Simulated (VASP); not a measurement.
# Zr4ScO (P4/mmm) in VASP: further runs, part 2 of 2

VASP 6.6.1.

## Step 3: Single point, PBE

This run uses another cell than the first one, of 19.45 Å³/atom.

INCAR reads:

```
  ALGO = Normal
  EDIFF = 1E-6
  ENCUT = 600
  GGA = PE
  GGA_COMPAT = F
  ISIF = 2
  ISMEAR = 0
  LASPH = T
  LCHARG = T
  LELF = T
  LREAL = F
  LVHAR = T
  LWAVE = F
  NBANDS = 42
  NELM = 120
  PREC = Accurate
  SIGMA = 0.1
```

KPOINTS reads:

```
k-points
0
Gamma
  6 6 2
```

POSCAR reads:

```
Zr4ScO
1.0
    2.9937146180      0.0000000000      0.0000000000
    0.0000000000      2.9937146180      0.0000000000
    0.0000000000      0.0000000000     13.0194699337
Zr Sc O
4 1 1
Direct
    0.5000000000      0.5000000000      0.1988978163
    0.0000000000      0.0000000000      0.6140357209
    0.0000000000      0.0000000000      0.3859642791
    0.5000000000      0.5000000000      0.8011021837
    0.0000000000      0.0000000000      0.0000000000
    0.5000000000      0.5000000000      0.5000000000
```

Potentials or basis: VASP PAW PBE potentials, release 64 (Zr_sv, Sc_sv, O).

On the command line:

```bash
$ cat potpaw_PBE.64/Zr_sv/POTCAR potpaw_PBE.64/Sc_sv/POTCAR potpaw_PBE.64/O/POTCAR > POTCAR
$ mpirun -np 1 vasp_std > vasp.out
```

OUTCAR:

```text
EDIFF = 1E-6
   ENCUT = 600
   GGA = PE
   ISIF = 2
   ISMEAR = 0
   LASPH = T
   LREAL = F
   NELM = 120
   PREC = Accurate

 ion  position               nearest neighbor table
   1  0.500  0.500  0.199-   3 3.23   3 3.23   3 3.23   3 3.23   5 3.34   5 3.34   5 3.34   5 3.34

   2  0.000  0.000  0.614-   6 2.59   6 2.59   6 2.59   6 2.59   3 2.97   4 3.23   4 3.23   4 3.23
                             4 3.23
   3  0.000  0.000  0.386-   6 2.59   6 2.59   6 2.59   6 2.59   2 2.97   1 3.23   1 3.23   1 3.23
                             1 3.23
   4  0.500  0.500  0.801-   2 3.23   2 3.23   2 3.23   2 3.23   5 3.34   5 3.34   5 3.34   5 3.34

   5  0.000  0.000  0.000-   1 3.34   4 3.34   1 3.34   4 3.34   1 3.34   4 3.34   1 3.34   4 3.34

   6  0.500  0.500  0.500-   2 2.59   3 2.59   2 2.59   3 2.59   2 2.59   3 2.59   2 2.59   3 2.59

  LATTYP: Found a simple tetragonal cell.
 ALAT       =     2.9937146180
 C/A-ratio  =     4.3489348836

  Lattice vectors:

 A1 = (   2.9937146180,   0.0000000000,   0.0000000000)
 A2 = (   0.0000000000,   2.9937146180,   0.0000000000)
 A3 = (   0.0000000000,   0.0000000000,  13.0194699337)
[... 180 lines left out ...]

 val. band max:        8.3416242592   @ k =   0.1667   0.1667   0.0000
 cond. band min:       8.3901403989   @ k =   0.1667   0.1667   0.5000
 fundamental gap:      0.0485161398
 Fermi energy:         8.3676944148

 k-point     1 :       0.0000    0.0000    0.0000
  band No.  band energies     occupation
      1     -40.9349      2.00000
      2     -40.5874      2.00000
      3     -40.5249      2.00000
      4     -40.0203      2.00000
      5     -40.0198      2.00000
      6     -19.5280      2.00000
[... 889 lines left out ...]
     41      12.6118      0.00000
     42      12.6178      0.00000

------------------------ aborting loop because EDIFF is reached ----------------------------------------

  FORCE on cell =-STRESS in cart. coord.  units (eV):
  Direction    XX          YY          ZZ          XY          YZ          ZX
  --------------------------------------------------------------------------------------
  -------------------------------------------------------------------------------------
  Total       -0.0015936     -0.0015936     -0.0480338      0.0000000      0.0000000      0.0000000
  in kB       -0.0218812     -0.0218812     -0.6595433      0.0000000      0.0000000      0.0000000
  external PRESSURE =      -0.2344352 kB  Pullay stress =       0.0000000 kB

 VOLUME and BASIS-vectors are now :
 -----------------------------------------------------------------------------
  energy-cutoff  :      600.00
  volume of cell :      116.68
      direct lattice vectors                 reciprocal lattice vectors
     2.993714618  0.000000000  0.000000000     0.334033175  0.000000000  0.000000000
     0.000000000  2.993714618  0.000000000     0.000000000  0.334033175  0.000000000
     0.000000000  0.000000000 13.019469934     0.000000000  0.000000000  0.076808043

 POSITION                                       TOTAL-FORCE (eV/Angst)
 -----------------------------------------------------------------------------------
      1.49686      1.49686      2.58954        -0.000000      0.000000      0.018108
      0.00000      0.00000      7.99442        -0.000000     -0.000000      0.040235
      0.00000      0.00000      5.02505        -0.000000     -0.000000     -0.040235
      1.49686      1.49686     10.42993         0.000000      0.000000     -0.018108
      0.00000      0.00000      0.00000        -0.000000     -0.000000     -0.000000
      1.49686      1.49686      6.50973        -0.000000     -0.000000     -0.000000
 -----------------------------------------------------------------------------------
    total drift:                                0.000000     -0.000000      0.000000

  FREE ENERGIE OF THE ION-ELECTRON SYSTEM (eV)
  ---------------------------------------------------
  free  energy   TOTEN  =       -48.3659542790 eV

  energy  without entropy=      -48.3352427344  energy(sigma->0) =      -48.35059851
```

OSZICAR:

```text
N       E                     dE             d eps       ncg     rms          rms(c)
DAV:   1     0.939521531936E+03    0.93952E+03   -0.33199E+04  1680   0.175E+03
DAV:   2     0.503273991271E+02   -0.88919E+03   -0.86471E+03  1832   0.549E+02
DAV:   3    -0.418715818983E+02   -0.92199E+02   -0.86948E+02  2790   0.148E+02
DAV:   4    -0.516865969668E+02   -0.98150E+01   -0.94096E+01  2816   0.456E+01
DAV:   5    -0.525196323696E+02   -0.83304E+00   -0.82407E+00  2776   0.102E+01    0.240E+01
DAV:   6    -0.492359747319E+02    0.32837E+01   -0.21806E+01  2264   0.266E+01    0.102E+01
DAV:   7    -0.494084063799E+02   -0.17243E+00   -0.14162E+01  2720   0.165E+01    0.653E+00
DAV:   8    -0.485476719335E+02    0.86073E+00   -0.48707E+00  2384   0.115E+01    0.313E+00
DAV:   9    -0.485508973927E+02   -0.32255E-02   -0.12010E+00  2440   0.506E+00    0.265E+00
DAV:  10    -0.483670980107E+02    0.18380E+00   -0.84559E-01  2400   0.387E+00    0.114E+00
DAV:  11    -0.483671357334E+02   -0.37723E-04   -0.67845E-02  2528   0.162E+00    0.418E-01
DAV:  12    -0.483659245320E+02    0.12112E-02   -0.69441E-03  2504   0.533E-01    0.698E-02
DAV:  13    -0.483659720162E+02   -0.47484E-04   -0.43186E-04  2728   0.126E-01    0.276E-02
DAV:  14    -0.483659530243E+02    0.18992E-04   -0.35605E-05  2464   0.312E-02    0.981E-03
DAV:  15    -0.483659544885E+02   -0.14642E-05   -0.42198E-06  1872   0.146E-02    0.252E-03
DAV:  16    -0.483659542790E+02    0.20954E-06   -0.47024E-07  1400   0.696E-03
   1 F= -.48365954E+02 E0= -.48350599E+02  d E =-.307115E-01
```

stdout:

```text
POSCAR found type information on POSCAR ZrScO
 POSCAR found :  3 types and       6 ions
 scaLAPACK will be used
 LDA part: xc-table for (Slater+PW92), standard interpolation
 POSCAR, INCAR and KPOINTS ok, starting setup
 FFT: planning ... GRIDC
 FFT: planning ... GRID_SOFT
 FFT: planning ... GRID
 WAVECAR not read
 entering main loop
```

Wall time 2.3 min (1 thread of Intel Xeon 6975P-C (Granite Rapids), shared host); peak memory 0.3 GiB.

Results:

```
Free energy            : -48.3660 eV
Pressure               : 0.0 GPa
Largest force          : 0.040 eV/Å
Band gap on the k mesh : zero (an odd number of electrons rules out a gap without spin polarisation)
```

Forces on the atoms (eV/Å):
```
Zr   0.000  0.000  0.018
Zr   0.000  0.000  0.040
Zr   0.000  0.000 -0.040
Zr   0.000  0.000 -0.018
Sc   0.000  0.000  0.000
O    0.000  0.000  0.000
```

## Step 4: Relaxation of cell and atoms, PBE

INCAR reads:

```
PREC = Accurate
ENCUT = 600
EDIFF = 1E-7
ISMEAR = 0
SIGMA = 0.1
LREAL = False
LASPH = True
NELM = 120
ALGO = Normal
ISIF = 3
LWAVE = False
LCHARG = False
GGA = PE
IBRION = 2
NSW = 90
EDIFFG = -0.04
GGA_COMPAT = False
NELMIN = 4
```

KPOINTS reads:

```
regular mesh
0
Gamma
  6 6 2
```

POSCAR reads:

```
Zr4ScO
1.0
    3.0477388800      0.0000000000      0.0000000000
    0.0000000000      3.0477388800      0.0000000000
    0.0000000000      0.0000000000     10.6591537500
Zr Sc O
4 1 1
Direct
    0.5000000000      0.5000000000      0.1703388400
    0.0000000000      0.0000000000      0.6526067300
    0.0000000000      0.0000000000      0.3473932700
    0.5000000000      0.5000000000      0.8296611600
    0.0000000000      0.0000000000      0.0000000000
    0.5000000000      0.5000000000      0.5000000000
```

On the command line:

```bash
$ cat potpaw_PBE.64/Zr_sv/POTCAR potpaw_PBE.64/Sc_sv/POTCAR potpaw_PBE.64/O/POTCAR > POTCAR
$ mpirun -np 1 vasp_std > vasp.out
```

Run time: 25 min. Hardware: 1 thread of Intel Xeon 6975P-C (Granite Rapids), shared host; peak memory 0.26 GiB.

It converged, with:

- Free energy: -48.3471 eV
- Relaxed volume: 19.41 Å³/atom
- Relaxed cell: a = 2.993 Å, b = 2.993 Å, c = 12.999 Å, α = 90.00°, β = 90.00°, γ = 90.00°
- Space group after relaxing (to 0.1 Å): P4/mmm (No. 123)
- Energy gained by relaxing: 499.6 meV/atom
- Ionic steps: 18
- Pressure after relaxing: 0.0 GPa
- Largest force after relaxing: 0.026 eV/Å
- Band gap on the k mesh: zero (an odd number of electrons rules out a gap without spin polarisation)

Forces on the atoms (eV/Å):
```
Zr   0.000  0.000  0.026
Zr   0.000  0.000  0.001
Zr   0.000  0.000 -0.001
Zr   0.000  0.000 -0.026
Sc   0.000  0.000  0.000
O    0.000  0.000  0.000
```

Stress tensor (GPa, compression positive):
```
 0.12  0.00  0.00
 0.00  0.12  0.00
 0.00  0.00 -0.12
```

The path:
| step | energy change (eV) | largest force (eV/Å) | pressure (GPa) | volume (Å³) |
| --- | --- | --- | --- | --- |
| 1 | 0.0000 | 3.5117 | 24.02 | 99.01 |
| 2 | -1.0054 | 1.3302 | -12.00 | 138.78 |
| 3 | -1.7725 | 1.0107 | -2.34 | 120.66 |
| 4 | -1.7737 | 1.0501 | -1.90 | 120.08 |
| 5 | -2.1453 | 1.0026 | -1.71 | 119.05 |
| 6 | -2.6569 | 0.9077 | -0.75 | 116.43 |
| 7 | -2.2330 | 0.4706 | 6.58 | 109.32 |
| 8 | -2.8132 | 0.7152 | 0.34 | 114.75 |
| 9 | -2.8171 | 0.6683 | 0.67 | 114.33 |
| 10 | -2.9529 | 0.4004 | -0.22 | 115.71 |
| 11 | -2.9536 | 0.3891 | -0.26 | 115.81 |
| 12 | -2.9810 | 0.1677 | 0.63 | 115.15 |
| 13 | -2.9824 | 0.1040 | 0.92 | 114.96 |
| 14 | -2.9864 | 0.1364 | -1.10 | 117.62 |
| 15 | -2.9896 | 0.0910 | -0.30 | 116.53 |
| 16 | -2.9938 | 0.0936 | -0.08 | 116.36 |
| 17 | -2.9949 | 0.1080 | 0.11 | 116.22 |
| 18 | -2.9977 | 0.0258 | 0.04 | 116.45 |

Final structure:
```yaml
crystal:
  lattice:
    - [2.99310, 0.00000, 0.00000]
    - [0.00000, 2.99310, 0.00000]
    - [0.00000, 0.00000, 12.99913]
  atoms:
    - { symbol: Zr, position: [0.50000, 0.50000, 0.19830] }
    - { symbol: Zr, position: [0.00000, 0.00000, 0.61436] }
    - { symbol: Zr, position: [0.00000, 0.00000, 0.38564] }
    - { symbol: Zr, position: [0.50000, 0.50000, 0.80170] }
    - { symbol: Sc, position: [0.00000, 0.00000, 0.00000] }
    - { symbol: O, position: [0.50000, 0.50000, 0.50000] }
```

Levels at points of the mesh, in eV from the Fermi level:
| k point | band 28 | band 29 | band 30 | band 31 | band 32 | band 33 | band 34 | band 35 | band 36 | band 37 |
| --- | --- | --- | --- | --- | --- | --- | --- | --- | --- | --- |
| (0.00, 0.00, 0.00) | -2.48 | -2.00 | -1.67 | -0.94 | -0.61 | -0.57 | -0.26 | 0.34 | 0.61 | 1.64 |
| (0.50, 0.00, 0.00) | -1.88 | -0.66 | -0.41 | -0.32 | -0.13 | -0.07 | 0.08 | 0.19 | 0.78 | 0.86 |
| (0.50, 0.50, 0.00) | -1.32 | -1.32 | -1.16 | -0.74 | -0.74 | 0.41 | 0.62 | 0.62 | 0.73 | 2.26 |
| (0.00, 0.00, 0.50) | -2.45 | -1.99 | -1.71 | -0.76 | -0.75 | -0.60 | -0.23 | 0.36 | 0.66 | 1.22 |
| (0.50, 0.00, 0.50) | -1.44 | -1.13 | -0.65 | -0.46 | 0.03 | 0.16 | 0.33 | 0.34 | 0.61 | 0.78 |
| (0.50, 0.50, 0.50) | -1.54 | -1.17 | -1.17 | -0.98 | -0.98 | 0.63 | 0.90 | 0.90 | 0.90 | 1.94 |

Caveat: the volume moved by over 15 % at a fixed basis, so the end points are rough.

## Step 5: Single point, PBE

This run uses another cell than the first one, of 19.42 Å³/atom.

INCAR reads:

```
SYSTEM = Zr4ScO
ALGO     = Normal         ! electronic algorithm
EDIFF    = 1E-6           ! SCF threshold, eV
ENCUT    = 600            ! plane-wave cutoff, eV
GGA      = PE             ! functional
GGA_COMPAT= .False.      
ISIF     = 2              ! what is computed and relaxed
ISMEAR   = 0              ! smearing method
LASPH    = .True.         ! aspherical terms in the spheres
LCHARG   = .True.         ! write CHGCAR
LELF     = .True.         ! ELF
LREAL    = .False.        ! projectors in reciprocal space
LVHAR    = .True.       
LWAVE    = .False.        ! write WAVECAR
NBANDS   = 42             ! bands
NELM     = 120            ! most SCF steps
PREC     = Accurate       ! precision mode
SIGMA    = 0.1            ! smearing width, eV
```

KPOINTS reads:

```
k-points
0
Gamma
  12 12 4
  0 0 0
```

POSCAR reads:

```
Zr4ScO
1.0
    2.9930490042      0.0000000000      0.0000000000
    0.0000000000      2.9930490042      0.0000000000
    0.0000000000      0.0000000000     13.0094289760
Zr Sc O
4 1 1
Direct
    0.5000000000      0.5000000000      0.1980058672
    0.0000000000      0.0000000000      0.6140102323
    0.0000000000      0.0000000000      0.3859897677
    0.5000000000      0.5000000000      0.8019941328
    0.0000000000      0.0000000000      0.0000000000
    0.5000000000      0.5000000000      0.5000000000
```

Potentials or basis: VASP PAW PBE potentials, release 64 (Zr_sv, Sc_sv, O).

On the command line:

```bash
$ cat potpaw_PBE.64/Zr_sv/POTCAR potpaw_PBE.64/Sc_sv/POTCAR potpaw_PBE.64/O/POTCAR > POTCAR
$ mpirun -np 1 vasp_std > vasp.out
```

OUTCAR:

```text
SYSTEM = Zr4ScO
   EDIFF = 1E-6
   ENCUT = 600
   GGA = PE
   ISIF = 2
   ISMEAR = 0
   LASPH = .True.
   LREAL = .False.
   NELM = 120
   PREC = Accurate

 ion  position               nearest neighbor table
   1  0.500  0.500  0.198-   3 3.23   3 3.23   3 3.23   3 3.23   5 3.33   5 3.33   5 3.33   5 3.33

   2  0.000  0.000  0.614-   6 2.58   6 2.58   6 2.58   6 2.58   3 2.97   4 3.23   4 3.23   4 3.23
                             4 3.23
   3  0.000  0.000  0.386-   6 2.58   6 2.58   6 2.58   6 2.58   2 2.97   1 3.23   1 3.23   1 3.23
                             1 3.23
   4  0.500  0.500  0.802-   2 3.23   2 3.23   2 3.23   2 3.23   5 3.33   5 3.33   5 3.33   5 3.33

   5  0.000  0.000  0.000-   1 3.33   4 3.33   1 3.33   4 3.33   1 3.33   4 3.33   1 3.33   4 3.33

   6  0.500  0.500  0.500-   2 2.58   3 2.58   2 2.58   3 2.58   2 2.58   3 2.58   2 2.58   3 2.58

  LATTYP: Found a simple tetragonal cell.
 ALAT       =     2.9930490042
 C/A-ratio  =     4.3465472693

  Lattice vectors:

 A1 = (   2.9930490042,   0.0000000000,   0.0000000000)
 A2 = (   0.0000000000,   2.9930490042,   0.0000000000)
 A3 = (   0.0000000000,   0.0000000000,  13.0094289760)

Analysis of symmetry for initial positions (statically):
=====================================================================
 Subroutine PRICEL returns:
 Original cell was already a primitive cell.

 Routine SETGRP: Setting up the symmetry group for a
 simple tetragonal supercell.

 Subroutine GETGRP returns: Found 16 space group operations
 (whereof 16 operations were pure point group operations)
 out of a pool of 16 trial point group operations.

The static configuration has the point symmetry D_4h.

Analysis of symmetry for dynamics (positions and initial velocities):
=====================================================================
 Subroutine PRICEL returns:
 Original cell was already a primitive cell.

[... 137 lines left out ...]
  Fermi-wavevector in a.u.,A,eV,Ry     =   1.347568  2.546534 24.707353  1.815939
  Thomas-Fermi vector in A             =   2.475308
   LORBIT       =      0    0 simple, 1 ext, 2 COOP (PROOUT), +10 PAW based schemes
   GGA     = PE    functional components
   LHFCALC =     F    Hartree Fock is set to
   AEXX    =    0.0000 exact exchange contribution
   IVDW    =     0    specifies the selected vdW correction
   LEPSILON=     F    determine dielectric tensor
   LRPA    =     F    only Hartree local field effects (RPA)
 non-spin polarized calculation
 Gauss-broadening in eV      SIGMA  =   0.10
  energy-cutoff  :      600.00
  volume of cell :      116.54
 maximum number of plane-waves:      3936
 NGX is ok and might be reduce to    24

 number of electron      65.0000001 magnetization

 Free energy of the ion-electron system (eV)
  ---------------------------------------------------
  ext. energy  EPLUGINS =         0.00000000
  ---------------------------------------------------
  free energy    TOTEN  =       -48.37657057 eV

  energy without entropy =      -48.34741190  energy(sigma->0) =      -48.36199124

 E-fermi :   8.3912     XC(G=0): -11.2081

 val. band max:        8.3909869704   @ k =   0.3333   0.0833   0.0000
 cond. band min:       8.3930537563   @ k =   0.5000   0.0000   0.2500
 fundamental gap:      0.0020667859
 Fermi energy:         8.3912114034

 k-point     1 :       0.0000    0.0000    0.0000
  band No.  band energies     occupation
      1     -40.9196      2.00000
      2     -40.5626      2.00000
      3     -40.4994      2.00000
      4     -40.0050      2.00000
      5     -40.0044      2.00000
      6     -19.5038      2.00000
[... 1069 lines left out ...]
     41      11.6770      0.00000
     42      12.1233      0.00000

 [... further k-points ...]

------------------------ aborting loop because EDIFF is reached ----------------------------------------

  FORCE on cell =-STRESS in cart. coord.  units (eV):
  Direction    XX          YY          ZZ          XY          YZ          ZX
  --------------------------------------------------------------------------------------
  -------------------------------------------------------------------------------------
  Total        0.0392924      0.0392924      0.0106135      0.0000000      0.0000000      0.0000000
  in kB        0.5401738      0.5401738      0.1459098      0.0000000      0.0000000      0.0000000
  external PRESSURE =       0.4087525 kB  Pullay stress =       0.0000000 kB

 VOLUME and BASIS-vectors are now :
 -----------------------------------------------------------------------------
  energy-cutoff  :      600.00
  volume of cell :      116.54
      direct lattice vectors                 reciprocal lattice vectors
     2.993049004  0.000000000  0.000000000     0.334107460  0.000000000  0.000000000
     0.000000000  2.993049004  0.000000000     0.000000000  0.334107460  0.000000000
     0.000000000  0.000000000 13.009428976     0.000000000  0.000000000  0.076867325

 POSITION                                       TOTAL-FORCE (eV/Angst)
 -----------------------------------------------------------------------------------
      1.49652      1.49652      2.57594        -0.000000      0.000000      0.003400
      0.00000      0.00000      7.98792         0.000000      0.000000      0.010544
      0.00000      0.00000      5.02151        -0.000000      0.000000     -0.010544
      1.49652      1.49652     10.43349        -0.000000     -0.000000     -0.003400
      0.00000      0.00000      0.00000        -0.000000      0.000000     -0.000000
      1.49652      1.49652      6.50471        -0.000000      0.000000     -0.000000
 -----------------------------------------------------------------------------------
    total drift:                                0.000000     -0.000000      0.000000

  FREE ENERGIE OF THE ION-ELECTRON SYSTEM (eV)
  ---------------------------------------------------
  free  energy   TOTEN  =       -48.3765705717 eV

  energy  without entropy=      -48.3474119039  energy(sigma->0) =      -48.36199124
```

stdout:

```text
POSCAR found type information on POSCAR ZrScO
 POSCAR found :  3 types and       6 ions
 scaLAPACK will be used
 LDA part: xc-table for (Slater+PW92), standard interpolation
 POSCAR, INCAR and KPOINTS ok, starting setup
 FFT: planning ... GRIDC
 FFT: planning ... GRID_SOFT
 FFT: planning ... GRID
 WAVECAR not read
 entering main loop
```

Run time: 11 min. Hardware: 1 thread of Intel Xeon 6975P-C (Granite Rapids), shared host; peak memory 0.55 GiB.

Results:

```
Free energy            : -48.3766 eV
Pressure               : 0.0 GPa
Largest force          : 0.011 eV/Å
Band gap on the k mesh : zero (an odd number of electrons rules out a gap without spin polarisation)
```

Forces on the atoms (eV/Å):
```
Zr   0.000  0.000  0.003
Zr   0.000  0.000  0.011
Zr   0.000  0.000 -0.011
Zr   0.000  0.000 -0.003
Sc   0.000  0.000  0.000
O    0.000  0.000  0.000
```

## Step 6: Summary

| task | cell | k mesh | gap on the mesh (eV) | pressure (GPa) | largest force (eV/Å) |
| --- | --- | --- | --- | --- | --- |
| single point | a = 3.048, b = 3.048, c = 10.659 Å, 6 atoms, atomic positions A | 6 × 6 × 2 | none | 24.0 | 3.51 |
| single point | a = 2.994, b = 2.994, c = 13.019 Å, 6 atoms, atomic positions B | 6 × 6 × 2 | none | 0.0 | 0.04 |
| relaxation of cell and atoms | relaxed from a = 3.048, b = 3.048, c = 10.659 Å, 6 atoms, atomic positions A | 6 × 6 × 2 | none | 0.0 | 0.03 |
| single point | a = 2.993, b = 2.993, c = 13.009 Å, 6 atoms, atomic positions C | 12 × 12 × 4 | none | 0.0 | 0.01 |

Alike in all rows: level PBE; potentials or basis VASP PAW PBE potentials, release 64 (Zr_sv, Sc_sv, O); no spin polarisation; cutoff (eV) 600; smearing gaussian 0.1 eV.

Caveats: the stress differs along the axes, from 21 to 30 GPa (at least some runs); forces of over 1 eV/Å act on the atoms, so gaps and moduli don't describe the material at rest (at least some runs); the volume moved by over 15 % at a fixed basis, so the end points are rough (at least some runs).

Total energies depend on the potentials used, so only differences within one code and one set of settings carry meaning.

The gap in the log of VASP goes by the Fermi energy; the results here count the filled bands.